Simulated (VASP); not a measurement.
Here is a VASP 6.6.1 calculation.

INCAR

```
PREC = Accurate ; ENCUT = 520
EDIFF = 1E-6 ; ISMEAR = -1
SIGMA = 0.01 ; LREAL = Auto
LASPH = True ; NELM = 120
ALGO = Normal ; ISIF = 2
LWAVE = False ; LCHARG = True
LELF = True ; LVHAR = True
NBANDS = 126 ; NELECT = 200.0
GGA_COMPAT = False
```

KPOINTS

```
Automatic mesh
0
Gamma
  1 1 1
  0.25 0.25 0.25
```

Contents of POSCAR:

```
SrAl15O24
1.0
    2.4039417622      1.3879164235      4.3742070937
   -4.8078835245      2.7758328471      8.7484141875
    0.0000000000     -5.5516656942      8.7484141875
Al Sr O
15 1 24
Direct
    0.6736062911      0.3221136171      0.3279030524
    0.1494279555      0.0778129933      0.0719466042
    0.3477515336      0.1790347682      0.1745498417
    0.6378970995      0.3195224423      0.8332077152
    0.8358721492      0.4297273876      0.9316964398
    0.1641089768      0.0660909014      0.5738729539
    0.3739373135      0.1682956740      0.6727521034
    0.6366744525      0.8359341551      0.3179793563
    0.8582796581      0.9275634799      0.4225896676
    0.1380877381      0.5795032335      0.0710029858
    0.3411417390      0.6832674562      0.1710861242
    0.6457134568      0.8230039829      0.8237709706
    0.8531304132      0.9270598167      0.9237601285
    0.1334532703      0.5718050687      0.5782997645
    0.3365598871      0.6722760074      0.6836982061
    0.8949466231      0.4438692620      0.4437079443
    0.4500968126      0.0245561674      0.3717857673
    0.9583088259      0.1225418610      0.2757652865
    0.0590624019      0.3787254658      0.2067503057
    0.7461417530      0.2232959284      0.0284370585
    0.3480436788      0.2313911058      0.4734702335
    0.5410245786      0.4729153511      0.1304738006
    0.4441858348      0.0294703944      0.8735846492
    0.9465501820      0.1245298369      0.7763659232
    0.0413425556      0.3730006200      0.7160486771
    0.7731251204      0.2037583992      0.5328154694
    0.2373917827      0.2777969708      0.9733769589
    0.4642335485      0.4716853681      0.6698828073
    0.3944007735      0.5280600910      0.3783429341
    0.9327934864      0.6748908691      0.2322636557
    0.0614493118      0.8815755751      0.2198218295
    0.7417656219      0.7254411701      0.0240229462
    0.2506829680      0.7729678712      0.4711322463
    0.5560379932      0.9821684622      0.1167860707
    0.4377362729      0.5289227909      0.8797883060
    0.9117032946      0.6283634592      0.7842279368
    0.0551150032      0.8717068314      0.7218128428
    0.7429900080      0.7130699303      0.5253234430
    0.2556432470      0.7862101412      0.9577323305
    0.5695956644      0.9502834525      0.6293053350
```

Potentials or basis: VASP PAW LDA potentials, release 64 (Al, Sr_sv, O).

Command:

```bash
$ cat potpaw_LDA.64/Al/POTCAR potpaw_LDA.64/Sr_sv/POTCAR potpaw_LDA.64/O/POTCAR > POTCAR
$ mpirun -np 1 vasp_std > vasp.out
```

Predict the largest force.

0.220 eV/Å.

Forces on the atoms (eV/Å):
```
Al  -0.008 -0.047  0.018
Al  -0.001  0.013  0.035
Al  -0.003  0.002 -0.034
Al  -0.028  0.043 -0.013
Al   0.003  0.014 -0.029
Al  -0.024  0.040  0.049
Al  -0.027  0.025 -0.023
Al   0.043  0.011 -0.014
Al  -0.002  0.004 -0.019
Al  -0.033 -0.036  0.043
Al  -0.017 -0.038 -0.036
Al   0.000 -0.003 -0.012
Al  -0.008  0.003 -0.001
Al   0.056 -0.017  0.010
Al   0.036 -0.008 -0.055
Sr   0.018 -0.010 -0.080
O    0.109  0.003 -0.014
O    0.065  0.084  0.007
O   -0.001 -0.018 -0.052
O   -0.056  0.081 -0.012
O    0.141 -0.127  0.105
O   -0.082  0.053  0.003
O    0.109 -0.002  0.002
O    0.062  0.042 -0.010
O   -0.053 -0.067 -0.012
O   -0.007  0.014 -0.056
O    0.070 -0.091  0.004
O   -0.176 -0.062  0.115
O    0.006  0.006 -0.081
O    0.041  0.183  0.098
O   -0.062 -0.075  0.010
O   -0.057  0.107 -0.003
O    0.005 -0.066  0.016
O   -0.106 -0.020  0.000
O    0.085 -0.017  0.009
O    0.032  0.059  0.024
O   -0.038 -0.091  0.007
O   -0.038  0.061 -0.010
O    0.034 -0.067  0.000
O   -0.088  0.014  0.008
```

Caveat: the k points lie up to 1.22 Å⁻¹ apart, too coarse for converged energies, forces and pressures; the cell carries a net charge on a neutralising background, which shifts energy and pressure.

Timing: the LDA single point behind this (40 atoms in its input) needed 2.4 min of wall time on one MPI rank of Intel Xeon (Emerald Rapids). The host was shared with other jobs, which can slow a run.
